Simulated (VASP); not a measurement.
# PW12C12 in VASP: relaxation of the atoms with PBE

Aim: the relaxation of the atoms of PW12C12 with PBE.

Program: VASP 6.6.1. These are calculated values, not measurements. Logs are shortened: lines on timing, memory, paths and dates and some standing lists are left out, and cuts for length are marked.

**1. The cell of the first run**

The cell holds a slab with vacuum, 25 atoms: a = 5.792 Å, b = 5.792 Å, c = 20.097 Å, α = 90.00°, β = 90.00°, γ = 120.00°.

**2. Relaxation of the atoms, PBE**

The input, INCAR:

```
  PREC = Accurate
  ENCUT = 520
  EDIFF = 1E-6
  ISMEAR = 0
  SIGMA = 0.1
  LREAL = Auto
  LASPH = True
  NELM = 100
  ALGO = Normal
  ISIF = 2
  LWAVE = False
  LCHARG = False
  GGA = PE
  IBRION = 2
  NSW = 80
  EDIFFG = -0.03
  KPAR = 2
```

The input, KPOINTS:

```
Automatic mesh
0
Gamma
  3 3 1
```

The input, POSCAR:

```
PW12C12
1.0
    5.7920000000      0.0000000000      0.0000000000
   -2.8960000000      5.0160190000      0.0000000000
    0.0000000000      0.0000000000     20.0972500000
W C P
12 12 1
Selective dynamics
Direct
    0.0000000000      0.0000000000      0.0497581000  F F F
    0.0000000000      0.0000000000      0.1910162000  T T T
    0.0000000000      0.0000000000      0.3322743000  T T T
    0.0000000000      0.5000000000      0.0497581000  F F F
    0.0000000000      0.5000000000      0.1910162000  T T T
    0.0000000000      0.5000000000      0.3322743000  T T T
    0.5000000000      0.0000000000      0.0497581000  F F F
    0.5000000000      0.0000000000      0.1910162000  T T T
    0.5000000000      0.0000000000      0.3322743000  T T T
    0.5000000000      0.5000000000      0.0497581000  F F F
    0.5000000000      0.5000000000      0.1910162000  T T T
    0.5000000000      0.5000000000      0.3322743000  T T T
    0.3333333000      0.1666667000      0.1203871000  F F F
    0.3333333000      0.1666667000      0.2616452000  T T T
    0.3333333000      0.1666667000      0.4029034000  T T T
    0.3333333000      0.6666667000      0.1203871000  F F F
    0.3333333000      0.6666667000      0.2616452000  T T T
    0.3333333000      0.6666667000      0.4029034000  T T T
    0.8333333000      0.1666667000      0.1203871000  F F F
    0.8333333000      0.1666667000      0.2616452000  T T T
    0.8333333000      0.1666667000      0.4029034000  T T T
    0.8333333000      0.6666667000      0.1203871000  F F F
    0.8333333000      0.6666667000      0.2616452000  T T T
    0.8333333000      0.6666667000      0.4029034000  T T T
    0.6550600000      0.8459128000      0.4501735000  T T T
```

Potentials or basis: VASP PAW PBE potentials, release 64 (W_sv, C, P).

Started as:

```
> cat potpaw_PBE.64/W_sv/POTCAR potpaw_PBE.64/C/POTCAR potpaw_PBE.64/P/POTCAR > POTCAR
> mpirun -np 4 vasp_std > vasp.out
```

OUTCAR:

```text
PREC = Accurate
   ENCUT = 520
   EDIFF = 1E-6
   ISMEAR = 0
   LREAL = Auto
   LASPH = True
   NELM = 100
   ISIF = 2
   GGA = PE
   IBRION = 2
   NSW = 80
   EDIFFG = -0.03

 ion  position               nearest neighbor table
   1  0.000  0.000  0.050-  22 2.19  13 2.19  19 2.19   2 2.84  10 2.90   4 2.90   4 2.90  10 2.90
                             7 2.90   7 2.90
   2  0.000  0.000  0.191-  23 2.19  14 2.19  20 2.19  22 2.19  13 2.19  19 2.19   1 2.84   3 2.84
                             5 2.90  11 2.90   5 2.90  11 2.90   8 2.90   8 2.90
   3  0.000  0.000  0.332-  24 2.19  23 2.19  15 2.19  14 2.19  21 2.19  20 2.19   2 2.84   6 2.90
                            12 2.90   6 2.90  12 2.90   9 2.90   9 2.90  25 2.94
   4  0.000  0.500  0.050-  19 2.19  16 2.19  22 2.19   5 2.84   7 2.90   1 2.90   1 2.90   7 2.90
                            10 2.90  10 2.90
   5  0.000  0.500  0.191-  20 2.19  17 2.19  23 2.19  19 2.19  16 2.19  22 2.19   4 2.84   6 2.84
                             2 2.90   8 2.90   2 2.90   8 2.90  11 2.90  11 2.90
   6  0.000  0.500  0.332-  21 2.19  20 2.19  18 2.19  17 2.19  24 2.19  23 2.19   5 2.84   3 2.90
                             9 2.90   3 2.90   9 2.90  12 2.90  12 2.90
   7  0.500  0.000  0.050-  16 2.19  19 2.19  13 2.19   8 2.84  10 2.90   4 2.90  10 2.90   4 2.90
                             1 2.90   1 2.90
   8  0.500  0.000  0.191-  17 2.19  20 2.19  14 2.19  16 2.19  19 2.19  13 2.19   7 2.84   9 2.84
                             5 2.90  11 2.90  11 2.90   5 2.90   2 2.90   2 2.90
   9  0.500  0.000  0.332-  18 2.19  17 2.19  21 2.19  20 2.19  15 2.19  14 2.19  25 2.83   8 2.84
                            12 2.90   6 2.90  12 2.90   6 2.90   3 2.90   3 2.90
  10  0.500  0.500  0.050-  13 2.19  22 2.19  16 2.19  11 2.84   1 2.90   7 2.90   7 2.90   1 2.90
                             4 2.90   4 2.90
  11  0.500  0.500  0.191-  14 2.19  23 2.19  17 2.19  13 2.19  22 2.19  16 2.19  10 2.84  12 2.84
                             2 2.90   8 2.90   8 2.90   2 2.90   5 2.90   5 2.90
  12  0.500  0.500  0.332-  15 2.19  14 2.19  24 2.19  23 2.19  18 2.19  17 2.19  11 2.84   9 2.90
                             3 2.90   9 2.90   3 2.90   6 2.90   6 2.90  25 2.94
  13  0.333  0.167  0.120-  10 2.19   1 2.19   7 2.19  11 2.19   2 2.19   8 2.19
  14  0.333  0.167  0.262-  11 2.19   2 2.19   8 2.19  12 2.19   3 2.19   9 2.19
  15  0.333  0.167  0.403-  12 2.19   3 2.19   9 2.19
  16  0.333  0.667  0.120-   7 2.19   4 2.19  10 2.19   8 2.19   5 2.19  11 2.19
  17  0.333  0.667  0.262-   8 2.19   5 2.19  11 2.19   9 2.19   6 2.19  12 2.19
  18  0.333  0.667  0.403-  25 1.88   9 2.19   6 2.19  12 2.19
  19  0.833  0.167  0.120-   4 2.19   7 2.19   1 2.19   5 2.19   8 2.19   2 2.19
  20  0.833  0.167  0.262-   5 2.19   8 2.19   2 2.19   6 2.19   9 2.19   3 2.19
  21  0.833  0.167  0.403-  25 1.87   6 2.19   9 2.19   3 2.19
  22  0.833  0.667  0.120-   1 2.19  10 2.19   4 2.19   2 2.19  11 2.19   5 2.19
  23  0.833  0.667  0.262-   2 2.19  11 2.19   5 2.19   3 2.19  12 2.19   6 2.19
  24  0.833  0.667  0.403-  25 2.03   3 2.19  12 2.19   6 2.19
  25  0.655  0.846  0.450-  21 1.87  18 1.88  24 2.03   9 2.83   3 2.94  12 2.94

  LATTYP: Found a hexagonal cell.
 ALAT       =     5.7920000000
 C/A-ratio  =     3.4698290746

  Lattice vectors:

 A1 = (   5.7920000000,   0.0000000000,   0.0000000000)
 A2 = (  -2.8960000000,   5.0160190000,   0.0000000000)
 A3 = (   0.0000000000,   0.0000000000,  20.0972500000)

Analysis of symmetry for initial positions (statically):
=====================================================================
 Subroutine PRICEL returns:
 Original cell was already a primitive cell.

 Routine SETGRP: Setting up the symmetry group for a
 hexagonal supercell.

 Subroutine GETGRP returns: Found  1 space group operations
 (whereof  1 operations were pure point group operations)
 out of a pool of 24 trial point group operations.

The static configuration has the point symmetry C_1 .

Analysis of symmetry for dynamics (positions and initial velocities):
=====================================================================
 Subroutine PRICEL returns:
 Original cell was already a primitive cell.

 Routine SETGRP: Setting up the symmetry group for a
 hexagonal supercell.

 Subroutine GETGRP returns: Found  1 space group operations
 (whereof  1 operations were pure point group operations)
 out of a pool of 24 trial point group operations.

The dynamic configuration has the point symmetry C_1 .

Analysis of constrained symmetry for selective dynamics:
=====================================================================
 Subroutine PRICEL returns:
 Original cell was already a primitive cell.

 Routine SETGRP: Setting up the symmetry group for a
 hexagonal supercell.

[... 109 lines left out ...]
  0.000000  0.333333  0.000000      2.000000
 -0.333333  0.333333  0.000000      2.000000
  0.333333  0.333333  0.000000      2.000000
   k-points           NKPTS =      5   k-points in BZ     NKDIM =      5   number of bands    NBANDS=    132
   number of dos      NEDOS =    301   number of ions     NIONS =     25
   total plane-waves  NPLWV = 345600
   dimension x,y,z NGX =    48 NGY =   48 NGZ =  150
   dimension x,y,z NGXF=    96 NGYF=   96 NGZF=  300
   ions per type =              12  12   1
   NGX,Y,Z   is equivalent  to a cutoff of  13.78, 13.78, 12.41 a.u.
   NGXF,Y,Z  is equivalent  to a cutoff of  27.55, 27.55, 24.82 a.u.
 SYSTEM =  unknown system
   PREC   = accura    normal or accurate (medium, high low for compatibility)
   ISTART =      0    job   : 0-new  1-cont  2-samecut
   ICHARG =      2    charge: 1-file 2-atom 10-const
   ISPIN  =      1    spin polarized calculation?
   LNONCOLLINEAR =      F non collinear calculations
   LSORBIT =      F    spin-orbit coupling
   LASPH  =      T    aspherical Exc in radial PAW
   ENCUT  =  520.0 eV  38.22 Ry    6.18 a.u.  10.77 10.77 37.37*2*pi/ulx,y,z
   NELM   =    100;   NELMIN=  2; NELMDL= -5     # of ELM steps
   EDIFF  = 0.1E-05   stopping-criterion for ELM
   LREAL  =      T    real-space projection
   EDIFFG = -.3E-01   stopping-criterion for IOM
   NSW    =     80    number of steps for IOM
   IBRION =      2    ionic relax: 0-MD 1-quasi-New 2-CG
   NFREE  =      1    steps in history (QN), initial steepest desc. (CG)
   ISIF   =      2    stress and relaxation
   ISYM   =      2    0-nonsym 1-usesym 2-fastsym
   POTIM  = 0.5000    time-step for ionic-motion
   TEBEG  =    0.0;   TEEND  =   0.0 temperature during run
   PSTRESS=    0.0 pullay stress
   NELECT =     221.0000    total number of electrons
   NUPDOWN=      -1.0000    fix difference up-down
   EMIN   =  10.00;   EMAX   =-10.00  energy-range for DOS
   EFERMI =   0.00;   METHOD = LEGACY
   ISMEAR =     0;   SIGMA  =   0.10  broadening in eV -4-tet -1-fermi 0-gaus
   EFERMI_NEDOS =   21; number of points for ismear=-14 and -15
   IALGO  =     38    algorithm
   IMIX   =      4    mixing-type and parameters
     AMIX     =   0.40;   BMIX     =  1.00
     AMIX_MAG =   1.60;   BMIX_MAG =  1.00
  volume/ion in A,a.u.               =      23.36       157.61
  Fermi-wavevector in a.u.,A,eV,Ry     =   1.184216  2.237843 19.080358  1.402367
  Thomas-Fermi vector in A             =   2.320434
   LORBIT       =      0    0 simple, 1 ext, 2 COOP (PROOUT), +10 PAW based schemes
   GGA     = PE    functional components
   LHFCALC =     F    Hartree Fock is set to
   AEXX    =    0.0000 exact exchange contribution
   IVDW    =     0    specifies the selected vdW correction
   LEPSILON=     F    determine dielectric tensor
   LRPA    =     F    only Hartree local field effects (RPA)
 conjugate gradient relaxation of ions
 non-spin polarized calculation
 Gauss-broadening in eV      SIGMA  =   0.10
  energy-cutoff  :      520.00
  volume of cell :      583.88
 maximum number of plane-waves:     15795
 NGX is ok and might be reduce to    48

--------------------------------------- Ionic step        1  -------------------------------------------

 number of electron     220.9999990 magnetization

 Free energy of the ion-electron system (eV)
  ---------------------------------------------------
  ext. energy  EPLUGINS =         0.00000000
  ---------------------------------------------------
  free energy    TOTEN  =      -258.18717284 eV

  energy without entropy =     -258.15263696  energy(sigma->0) =     -258.16990490

------------------------ aborting loop because EDIFF is reached ----------------------------------------

  FORCE on cell =-STRESS in cart. coord.  units (eV):
  Direction    XX          YY          ZZ          XY          YZ          ZX
  --------------------------------------------------------------------------------------
  -------------------------------------------------------------------------------------
  Total       -1.1110675     -1.3362906    -17.8574555     -0.1985564     -0.4279368      0.6911244
  in kB       -3.0487839     -3.6667993    -49.0010964     -0.5448415     -1.1742643      1.8964547
  external PRESSURE =     -18.5722265 kB  Pullay stress =       0.0000000 kB
[... 158 lines left out ...]
  FREE ENERGIE OF THE ION-ELECTRON SYSTEM (eV)
  ---------------------------------------------------
  free  energy   TOTEN  =      -259.8471947318 eV

  energy  without entropy=     -259.8356567029  energy(sigma->0) =     -259.84142572

[... ionic steps 4 to 17 ...]

--------------------------------------- Ionic step       18  -------------------------------------------

 number of electron     220.9999984 magnetization

------------------------ aborting loop because EDIFF is reached ----------------------------------------
[... 113 lines left out ...]
--------------------------------------- Ionic step       20  -------------------------------------------

 number of electron     220.9999984 magnetization

 Free energy of the ion-electron system (eV)
  ---------------------------------------------------
  ext. energy  EPLUGINS =         0.00000000
  ---------------------------------------------------
  free energy    TOTEN  =      -260.21009334 eV

  energy without entropy =     -260.19281480  energy(sigma->0) =     -260.20145407

 E-fermi :   2.1555     XC(G=0):  -7.1426

 val. band max:        2.0664271681   @ k =   0.0000   0.0000   0.0000
 cond. band min:       2.1817208456   @ k =   0.0000   0.0000   0.0000
 fundamental gap:      0.1152936776
 Fermi energy:         2.1554587074

 k-point     1 :       0.0000    0.0000    0.0000
  band No.  band energies     occupation
      1     -71.8662      2.00000
      2     -71.8590      2.00000
      3     -71.8016      2.00000
      4     -71.8008      2.00000
      5     -71.8006      2.00000
      6     -71.7705      2.00000
[... 614 lines left out ...]
    121       4.1170      0.00000
    122       4.2441      0.00000
 [bands above 122 left out]

------------------------ aborting loop because EDIFF is reached ----------------------------------------

  FORCE on cell =-STRESS in cart. coord.  units (eV):
  Direction    XX          YY          ZZ          XY          YZ          ZX
  --------------------------------------------------------------------------------------
  -------------------------------------------------------------------------------------
  Total        6.9989487      7.0309029     -5.1638530      0.0250668     -0.1416054      0.2320631
  in kB       19.2052087     19.2928916    -14.1696817      0.0687837     -0.3885671      0.6367842
  external PRESSURE =       8.1094729 kB  Pullay stress =       0.0000000 kB
[... 40 lines left out ...]
  FREE ENERGIE OF THE ION-ELECTRON SYSTEM (eV)
  ---------------------------------------------------
  free  energy   TOTEN  =      -260.2100933432 eV

  energy  without entropy=     -260.1928148037  energy(sigma->0) =     -260.20145407

 reached required accuracy - stopping structural energy minimisation
```

Run time: 54 min. Hardware: 4 MPI ranks of Intel Xeon Platinum 8488C (Sapphire Rapids), shared host; peak memory 0.58 GiB.

What came out:

- Free energy: -260.2101 eV
- Energy gained by relaxing: 80.9 meV/atom
- Ionic steps: 20
- Band gap on the k mesh: zero (an odd number of electrons rules out a gap without spin polarisation)

The path:
| step | energy change (eV) | largest force on free atoms (eV/Å) | pressure (GPa) |
| --- | --- | --- | --- |
| 1 | 0.0000 | 4.5816 | -1.86 |
| 2 | -0.7201 | 4.9236 | 1.82 |
| 3 | -1.6600 | 1.3060 | -0.46 |
| 4 | -1.9274 | 0.6830 | 0.14 |
| 5 | -1.9307 | 0.6556 | 0.23 |
| 6 | -1.9929 | 0.5468 | 0.13 |
| 7 | -1.9970 | 0.4917 | 0.13 |
| 8 | -2.0072 | 0.2723 | 0.28 |
| 9 | -2.0083 | 0.1673 | 0.24 |
| 10 | -2.0138 | 0.1365 | 0.31 |
| 11 | -2.0140 | 0.1481 | 0.33 |
| 12 | -2.0182 | 0.1017 | 0.43 |
| 13 | -2.0186 | 0.1624 | 0.49 |
| 14 | -2.0208 | 0.0915 | 0.61 |
| 15 | -2.0208 | 0.1043 | 0.64 |
| 16 | -2.0222 | 0.0740 | 0.76 |
| 17 | -2.0223 | 0.0621 | 0.74 |
| 18 | -2.0227 | 0.0336 | 0.78 |
| 19 | -2.0227 | 0.0363 | 0.79 |
| 20 | -2.0229 | 0.0298 | 0.81 |

Final structure:
```yaml
crystal:
  lattice:
    - [5.79200, 0.00000, 0.00000]
    - [-2.89600, 5.01602, 0.00000]
    - [0.00000, 0.00000, 20.09725]
  atoms:
    - { symbol: W, position: [0.00000, 0.00000, 0.04976] }
    - { symbol: W, position: [0.99969, 0.00022, 0.19164] }
    - { symbol: W, position: [0.00046, 0.00095, 0.33390] }
    - { symbol: W, position: [0.00000, 0.50000, 0.04976] }
    - { symbol: W, position: [0.99972, 0.50030, 0.19234] }
    - { symbol: W, position: [0.99955, 0.50048, 0.33975] }
    - { symbol: W, position: [0.50000, 0.00000, 0.04976] }
    - { symbol: W, position: [0.49978, 0.00024, 0.19164] }
    - { symbol: W, position: [0.49901, 0.00103, 0.33391] }
    - { symbol: W, position: [0.50000, 0.50000, 0.04976] }
    - { symbol: W, position: [0.49979, 0.50033, 0.19163] }
    - { symbol: W, position: [0.49909, 0.49959, 0.33390] }
    - { symbol: C, position: [0.33333, 0.16667, 0.12039] }
    - { symbol: C, position: [0.33282, 0.16722, 0.25969] }
    - { symbol: C, position: [0.33278, 0.16727, 0.38906] }
    - { symbol: C, position: [0.33333, 0.66667, 0.12039] }
    - { symbol: C, position: [0.32920, 0.66536, 0.26137] }
    - { symbol: C, position: [0.34490, 0.67317, 0.40010] }
    - { symbol: C, position: [0.83333, 0.16667, 0.12039] }
    - { symbol: C, position: [0.83468, 0.17084, 0.26137] }
    - { symbol: C, position: [0.82688, 0.15514, 0.40010] }
    - { symbol: C, position: [0.83333, 0.66667, 0.12039] }
    - { symbol: C, position: [0.83466, 0.66539, 0.26137] }
    - { symbol: C, position: [0.82681, 0.67323, 0.40010] }
    - { symbol: P, position: [0.66625, 0.83380, 0.44013] }
```

Caveat: the k points lie up to 0.42 Å⁻¹ apart, too coarse for converged energies and pressures of a metal; there is no dipole correction, which matters where the two faces differ; spin-orbit coupling is left out, which moves the levels of the heavy elements; an odd number of electrons without spin polarisation forces a metal; a magnetic or distorted state may lie lower.

The gap in the log of VASP goes by the Fermi energy; the results here count the filled bands.